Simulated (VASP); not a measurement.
Input of a VASP 6.6.1 run:

INCAR

```
SYSTEM = InP
PREC     = Accurate       ! precision mode
ENCUT    = 400            ! plane-wave cutoff, eV
EDIFF    = 1E-6           ! SCF threshold, eV
ISMEAR   = 0              ! smearing method
SIGMA    = 0.02           ! smearing width, eV
LREAL    = .FALSE.        ! projectors in reciprocal space
LASPH    = .TRUE.         ! aspherical terms in the spheres
NELM     = 120            ! most SCF steps
ALGO     = Normal         ! electronic algorithm
ISIF     = 2              ! what is computed and relaxed
LWAVE    = .FALSE.        ! write WAVECAR
LCHARG   = .FALSE.        ! write CHGCAR
LDIPOL   = .TRUE.       
IDIPOL   = 3            
DIPOL    = 0.5 0.5 0.500
GGA      = PE             ! functional
IVDW     = 12             ! dispersion correction
NBANDS   = 16             ! bands
GGA_COMPAT= .FALSE.      
NELMDL   = -8
```

KPOINTS

```
regular mesh
0
G
  9 9 1
  0 0 0
```

Contents of POSCAR:

```
InP
1.0
    4.2780000000      0.0000000000      0.0000000000
   -2.1390000000      3.7048566774      0.0000000000
    0.0000000000      0.0000000000     28.0000000000
In P
1 1
Direct
    0.3333333333      0.6666666667      0.5178571429
    0.6666666667      0.3333333333      0.4821428571
```

Potentials or basis: VASP PAW PBE potentials, release 64 (In_d, P).

Run with:

```bash
$ cat potpaw_PBE.64/In_d/POTCAR potpaw_PBE.64/P/POTCAR > POTCAR
$ mpirun -np 1 vasp_std > vasp.out
```

**Question.** Predict the dispersion energy per atom.

**Answer.** -0.123 eV.

**Question.** Estimate the largest force.

**Answer.** 1.554 eV/Å.

Forces on the atoms (eV/Å):
```
In   0.000  0.000 -1.554
P    0.000  0.000  1.554
```

Timing: the PBE+D3(BJ) single point behind this (2 atoms in its input) took 1.9 min on one MPI rank of Intel Xeon (Emerald Rapids). The host was shared with other jobs, which can slow a run.
